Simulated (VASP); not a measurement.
# CmSb: single point with PBE+U

The system is CmSb.

```
Cm Sb
1.0
     4.84735    0.00000    0.00000
    -2.42367    4.19793    0.00000
     0.00000    0.00000    6.75602
Cm Sb
2 2
Direct
  0.00000 0.00000 0.00000
  0.00000 0.00000 0.50000
  0.33333 0.66667 0.25000
  0.66667 0.33333 0.75000
```

```json
{
 "Program": "VASP 6.6.1",
 "Task": "single point",
 "Functional": "PBE",
 "Potentials or basis": "VASP PAW PBE potentials, release 64 (Cm, Sb)",
 "Cutoff": "520 eV",
 "k mesh": "4 × 4 × 4",
 "Occupations": "gaussian, width 0.05 eV",
 "Spin": "collinear spin",
 "Starting moments": "[7.0, 7.0, 0.0, 0.0] μB",
 "Hubbard terms": "Cm f U = 4.0 eV"
}
```

```json
{"Pressure": "-1.0 GPa", "Net moment": "14.17 μB per cell", "Site moments": "Cm +6.98; Sb -0.12 μB", "Valence electrons inside the program's atomic spheres": "Cm 16.07; Sb 2.50"}
```

Stress tensor (GPa, compression positive):
```
-4.99  0.00  0.00
 0.00 -4.99  0.00
 0.00  0.00  7.11
```

Levels at points of the mesh, in eV from the Fermi level:
Spin up:
```tsv
k point	band 27	band 28	band 29	band 30	band 31	band 32	band 33	band 34
(0.00, 0.00, 0.00)	-1.97	-1.08	0.66	0.66	1.03	1.03	1.75	1.84
(0.50, 0.00, 0.00)	-1.55	-0.87	-0.82	-0.70	-0.34	1.76	2.41	2.50
(0.00, 0.00, 0.50)	-0.99	-0.99	-0.99	-0.99	1.44	1.49	1.77	1.77
(0.50, 0.00, 0.50)	-1.06	-1.06	-0.58	-0.58	1.39	1.39	2.60	2.81
```
Spin down:
```tsv
k point	band 14	band 15	band 16	band 17	band 18	band 19
(0.00, 0.00, 0.00)	0.31	0.31	0.47	0.91	1.64	1.64
(0.50, 0.00, 0.00)	-0.90	-0.79	-0.55	0.27	2.50	2.63
(0.00, 0.00, 0.50)	-0.94	-0.94	-0.94	2.16	2.17	2.27
(0.50, 0.00, 0.50)	-0.95	-0.37	-0.37	1.87	1.87	2.61
```

Eigenvalues of the final occupation matrices:
```tsv
site	spin	trace	eigenvalues
site 1 f	1	6.93	0.98 0.99 0.99 0.99 0.99 0.99 0.99
site 1 f	2	0.06	0.00 0.00 0.01 0.01 0.01 0.01 0.02
site 2 f	1	6.93	0.98 0.99 0.99 0.99 0.99 0.99 0.99
site 2 f	2	0.06	0.00 0.00 0.01 0.01 0.01 0.01 0.02
```

It took 3.8 min on 1 thread of Intel(R) Xeon(R) Platinum 8375C CPU @ 2.90GHz (Ice Lake) (shared host), peak memory 0.34 GiB.

Caveat: the k points lie up to 0.37 Å⁻¹ apart; the magnetic or orbital state may not be the lowest; spin-orbit coupling is left out, which moves the levels of the heavy elements; the U is typed as a test and isn't derived for this compound.
